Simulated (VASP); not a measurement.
# Ge (Fd-3m) in VASP: single point with PBE

Aim: the single point of Ge with PBE.

All numbers are computed with VASP 6.6.1; they aren't measurements. Logs are shortened: lines on timing, memory, paths and dates and some standing lists are left out, and cuts for length are marked.

### Step 1. The cell of the first run

It takes space group Fd-3m (No. 227, cubic). Conventional cell: a = 5.762 Å, b = 5.762 Å, c = 5.762 Å, α = 90.00°, β = 90.00°, γ = 90.00°. Within 3.3 Å of Ge (site symmetry -43m) lie 4 Ge at 2.49 Å.

### Step 2. Single point, PBE

The input, INCAR:

```
  ALGO = Normal
  EDIFF = 1E-6
  ENCUT = 500
  GGA = PE
  GGA_COMPAT = False
  ISIF = 2
  ISMEAR = 0
  LASPH = True
  LCHARG = True
  LELF = True
  LREAL = False
  LVHAR = True
  LWAVE = False
  NBANDS = 21
  NELM = 120
  PREC = Accurate
  SIGMA = 0.1
```

The input, KPOINTS:

```
k-points
0
Gamma
  12 12 12
```

The input, POSCAR:

```
Ge
1.0
    0.0000000000      2.8807770261      2.8807770261
    2.8807770261      0.0000000000      2.8807770261
    2.8807770261      2.8807770261      0.0000000000
Ge
2
Direct
    0.0000000000      0.0000000000      0.0000000000
    0.2500000000      0.2500000000      0.2500000000
```

Potentials or basis: VASP PAW PBE potentials, release 64 (Ge_d).

Run with:

```
$ cat potpaw_PBE.64/Ge_d/POTCAR > POTCAR
$ mpirun -np 1 vasp_std > vasp.out
```

OUTCAR:

```text
EDIFF = 1E-6
   ENCUT = 500
   GGA = PE
   ISIF = 2
   ISMEAR = 0
   LASPH = True
   LREAL = False
   NELM = 120
   PREC = Accurate

 ion  position               nearest neighbor table
   1  0.000  0.000  0.000-   2 2.49   2 2.49   2 2.49   2 2.49
   2  0.250  0.250  0.250-   1 2.49   1 2.49   1 2.49   1 2.49

  LATTYP: Found a face centered cubic cell.
 ALAT       =     5.7615540522

  Lattice vectors:

 A1 = (   0.0000000000,   2.8807770261,   2.8807770261)
 A2 = (   2.8807770261,   0.0000000000,   2.8807770261)
 A3 = (   2.8807770261,   2.8807770261,   0.0000000000)

Analysis of symmetry for initial positions (statically):
=====================================================================
 Subroutine PRICEL returns:
 Original cell was already a primitive cell.

 Routine SETGRP: Setting up the symmetry group for a
 face centered cubic supercell.

 Subroutine GETGRP returns: Found 48 space group operations
 (whereof 24 operations were pure point group operations)
 out of a pool of 48 trial point group operations.

The static configuration has the point symmetry T_d .
 The point group associated with its full space group is O_h .

Analysis of symmetry for dynamics (positions and initial velocities):
=====================================================================
 Subroutine PRICEL returns:
 Original cell was already a primitive cell.

 Routine SETGRP: Setting up the symmetry group for a
 face centered cubic supercell.

 Subroutine GETGRP returns: Found 48 space group operations
 (whereof 24 operations were pure point group operations)
 out of a pool of 48 trial point group operations.

The dynamic configuration has the point symmetry T_d .
 The point group associated with its full space group is O_h .

 Subroutine INISYM returns: Found 48 space group operations
 (whereof 24 operations are pure point group operations),
 and found     1 'primitive' translations

----------------------------------------------------------------------------------------

                                     Primitive cell

  volume of cell :      47.8144

  direct lattice vectors                    reciprocal lattice vectors
     0.000000000  2.880777026  2.880777026    -0.173564283  0.173564283  0.173564283
     2.880777026  0.000000000  2.880777026     0.173564283 -0.173564283  0.173564283
     2.880777026  2.880777026  0.000000000     0.173564283  0.173564283 -0.173564283

  length of vectors
     4.074033940  4.074033940  4.074033940     0.300622157  0.300622157  0.300622157

  position of ions in fractional coordinates (direct lattice)
     0.000000000  0.000000000  0.000000000
     0.250000000  0.250000000  0.250000000

  ion indices of the primitive-cell ions
   primitive index   ion index
                 1           1
                 2           2

----------------------------------------------------------------------------------------

 KPOINTS: k-points

Automatic generation of k-mesh.
 Grid dimensions read from file:
 generate k-points for:   12   12   12

 Generating k-lattice:

  Cartesian coordinates                     Fractional coordinates (reciprocal lattice)
    -0.014463690  0.014463690  0.014463690     0.083333333  0.000000000  0.000000000
     0.014463690 -0.014463690  0.014463690     0.000000000  0.083333333  0.000000000
     0.014463690  0.014463690 -0.014463690     0.000000000  0.000000000  0.083333333

  Length of vectors
     0.025051846  0.025051846  0.025051846

  Shift w.r.t. Gamma in fractional coordinates (k-lattice)
     0.000000000  0.000000000  0.000000000

 Subroutine IBZKPT returns following result:
 ===========================================

 Found     72 irreducible k-points:

 Following reciprocal coordinates:
            Coordinates               Weight
  0.000000  0.000000  0.000000      1.000000
  0.083333  0.000000  0.000000      8.000000
  0.166667  0.000000  0.000000      8.000000
  0.250000  0.000000  0.000000      8.000000
  0.333333  0.000000  0.000000      8.000000
  0.416667  0.000000  0.000000      8.000000
[... 16 lines left out ...]
  0.500000  0.166667  0.000000     24.000000
 -0.416667  0.166667  0.000000     24.000000
 [... further k-points ...]
   k-points           NKPTS =     72   k-points in BZ     NKDIM =     72   number of bands    NBANDS=     21
   number of dos      NEDOS =    301   number of ions     NIONS =      2
   total plane-waves  NPLWV =  27000
   dimension x,y,z NGX =    30 NGY =   30 NGZ =   30
   dimension x,y,z NGXF=    60 NGYF=   60 NGZF=   60
   ions per type =               2
   NGX,Y,Z   is equivalent  to a cutoff of  12.24, 12.24, 12.24 a.u.
   NGXF,Y,Z  is equivalent  to a cutoff of  24.48, 24.48, 24.48 a.u.
 SYSTEM =  unknown system
   PREC   = accura    normal or accurate (medium, high low for compatibility)
   ISTART =      0    job   : 0-new  1-cont  2-samecut
   ICHARG =      2    charge: 1-file 2-atom 10-const
   ISPIN  =      1    spin polarized calculation?
   LNONCOLLINEAR =      F non collinear calculations
   LSORBIT =      F    spin-orbit coupling
   LASPH  =      T    aspherical Exc in radial PAW
   ENCUT  =  500.0 eV  36.75 Ry    6.06 a.u.   7.43  7.43  7.43*2*pi/ulx,y,z
   NELM   =    120;   NELMIN=  2; NELMDL= -5     # of ELM steps
   EDIFF  = 0.1E-05   stopping-criterion for ELM
   LREAL  =      F    real-space projection
   EDIFFG = 0.1E-04   stopping-criterion for IOM
   NSW    =      0    number of steps for IOM
   IBRION =     -1    ionic relax: 0-MD 1-quasi-New 2-CG
   NFREE  =      0    steps in history (QN), initial steepest desc. (CG)
   ISIF   =      2    stress and relaxation
   ISYM   =      2    0-nonsym 1-usesym 2-fastsym
   POTIM  = 0.5000    time-step for ionic-motion
   TEBEG  =    0.0;   TEEND  =   0.0 temperature during run
   PSTRESS=    0.0 pullay stress
   NELECT =      28.0000    total number of electrons
   NUPDOWN=      -1.0000    fix difference up-down
   EMIN   =  10.00;   EMAX   =-10.00  energy-range for DOS
   EFERMI =   0.00;   METHOD = LEGACY
   ISMEAR =     0;   SIGMA  =   0.10  broadening in eV -4-tet -1-fermi 0-gaus
   EFERMI_NEDOS =   21; number of points for ismear=-14 and -15
   IALGO  =     38    algorithm
   IMIX   =      4    mixing-type and parameters
     AMIX     =   0.40;   BMIX     =  1.00
     AMIX_MAG =   1.60;   BMIX_MAG =  1.00
  volume/ion in A,a.u.               =      23.91       161.33
  Fermi-wavevector in a.u.,A,eV,Ry     =   1.369645  2.588253 25.523524  1.875926
  Thomas-Fermi vector in A             =   2.495501
   LORBIT       =      0    0 simple, 1 ext, 2 COOP (PROOUT), +10 PAW based schemes
   GGA     = PE    functional components
   LHFCALC =     F    Hartree Fock is set to
   AEXX    =    0.0000 exact exchange contribution
   IVDW    =     0    specifies the selected vdW correction
   LEPSILON=     F    determine dielectric tensor
   LRPA    =     F    only Hartree local field effects (RPA)
 non-spin polarized calculation
 Gauss-broadening in eV      SIGMA  =   0.10
  energy-cutoff  :      500.00
  volume of cell :       47.81
 maximum number of plane-waves:      1243
 NGX is ok and might be reduce to    30

 number of electron      27.9999979 magnetization

 Free energy of the ion-electron system (eV)
  ---------------------------------------------------
  ext. energy  EPLUGINS =         0.00000000
  ---------------------------------------------------
  free energy    TOTEN  =        -9.03577237 eV

  energy without entropy =       -9.03532690  energy(sigma->0) =       -9.03554963

 E-fermi :   4.4544     XC(G=0):  -9.6690

 val. band max:        4.3209617695   @ k =   0.0833   0.0000   0.0000
 cond. band min:       4.4752801833   @ k =   0.0000   0.0000   0.0000
 fundamental gap:      0.1543184138
 Fermi energy:         4.4544220818

 k-point     1 :       0.0000    0.0000    0.0000
  band No.  band energies     occupation
      1     -20.2709      2.00000
      2     -20.2709      2.00000
      3     -20.2709      2.00000
      4     -20.2388      2.00000
      5     -20.2388      2.00000
      6     -20.0559      2.00000
[... 13 lines left out ...]
     20      13.8136      0.00000
     21      13.8136      0.00000

 k-point     2 :       0.0833    0.0000    0.0000
  band No.  band energies     occupation
      1     -20.2745      2.00000
      2     -20.2745      2.00000
      3     -20.2699      2.00000
      4     -20.2338      2.00000
      5     -20.2338      2.00000
      6     -20.0625      2.00000
[... 13 lines left out ...]
     20      13.2857      0.00000
     21      13.2857      0.00000

 k-point     3 :       0.1667    0.0000    0.0000
  band No.  band energies     occupation
      1     -20.2811      2.00000
      2     -20.2810      2.00000
      3     -20.2671      2.00000
      4     -20.2239      2.00000
      5     -20.2239      2.00000
      6     -20.0718      2.00000
[... 13 lines left out ...]
     20      12.7530      0.00000
     21      12.7530      0.00000

 k-point     4 :       0.2500    0.0000    0.0000
  band No.  band energies     occupation
      1     -20.2866      2.00000
      2     -20.2866      2.00000
      3     -20.2632      2.00000
      4     -20.2143      2.00000
      5     -20.2143      2.00000
      6     -20.0795      2.00000
[... 13 lines left out ...]
     20      12.7230      0.00000
     21      12.7230      0.00000

 k-point     5 :       0.3333    0.0000    0.0000
  band No.  band energies     occupation
      1     -20.2900      2.00000
      2     -20.2900      2.00000
      3     -20.2592      2.00000
      4     -20.2073      2.00000
      5     -20.2073      2.00000
      6     -20.0847      2.00000
[... 13 lines left out ...]
     20      13.3158      0.00000
     21      13.3158      0.00000
[... 382 lines left out ...]
     20      14.0002      0.00000
     21      14.5806      0.00000

 k-point    22 :       0.4167    0.1667    0.0000
  band No.  band energies     occupation
      1     -20.3029      2.00000
      2     -20.2923      2.00000
      3     -20.2499      2.00000
      4     -20.1988      2.00000
      5     -20.1810      2.00000
      6     -20.1240      2.00000
[... 13 lines left out ...]
     20      14.2914      0.00000
     21      15.3936      0.00000

 k-point    23 :       0.5000    0.1667    0.0000
  band No.  band energies     occupation
      1     -20.3064      2.00000
      2     -20.2953      2.00000
      3     -20.2405      2.00000
      4     -20.1911      2.00000
      5     -20.1839      2.00000
      6     -20.1182      2.00000
[... 13 lines left out ...]
     20      15.1315      0.00000
     21      15.4441      0.00000

 k-point    24 :      -0.4167    0.1667    0.0000
  band No.  band energies     occupation
      1     -20.3067      2.00000
      2     -20.2974      2.00000
      3     -20.2357      2.00000
      4     -20.1918      2.00000
      5     -20.1857      2.00000
      6     -20.1066      2.00000
[... 13 lines left out ...]
     20      13.9710      0.00000
     21      14.5845      0.00000

 [... further k-points ...]

------------------------ aborting loop because EDIFF is reached ----------------------------------------

  FORCE on cell =-STRESS in cart. coord.  units (eV):
  Direction    XX          YY          ZZ          XY          YZ          ZX
  --------------------------------------------------------------------------------------
  -------------------------------------------------------------------------------------
  Total       -0.0351616     -0.0351616     -0.0351616     -0.0000000      0.0000000      0.0000000
  in kB       -1.1782042     -1.1782042     -1.1782042     -0.0000000      0.0000000      0.0000000
  external PRESSURE =      -1.1782042 kB  Pullay stress =       0.0000000 kB

 VOLUME and BASIS-vectors are now :
 -----------------------------------------------------------------------------
  energy-cutoff  :      500.00
  volume of cell :       47.81
      direct lattice vectors                 reciprocal lattice vectors
     0.000000000  2.880777026  2.880777026    -0.173564283  0.173564283  0.173564283
     2.880777026  0.000000000  2.880777026     0.173564283 -0.173564283  0.173564283
     2.880777026  2.880777026  0.000000000     0.173564283  0.173564283 -0.173564283

 POSITION                                       TOTAL-FORCE (eV/Angst)
 -----------------------------------------------------------------------------------
      0.00000      0.00000      0.00000         0.000000      0.000000      0.000000
      1.44039      1.44039      1.44039        -0.000000     -0.000000     -0.000000
 -----------------------------------------------------------------------------------
    total drift:                                0.000000      0.000000      0.000000

  FREE ENERGIE OF THE ION-ELECTRON SYSTEM (eV)
  ---------------------------------------------------
  free  energy   TOTEN  =        -9.0357723741 eV

  energy  without entropy=       -9.0353268955  energy(sigma->0) =       -9.03554963
```

Run time: 79 s. Hardware: 1 thread of Intel Xeon (Emerald Rapids), shared host; peak memory 0.2 GiB.

What came out:

```yaml
Free_energy: -9.0358 eV
Pressure: -0.1 GPa
Band_gap_on_the_k_mesh: zero (filled and empty bands touch)
```

Caveat: semilocal functionals underestimate gaps, and a narrow one can read as zero.

The gap in the log of VASP goes by the Fermi energy; the results here count the filled bands.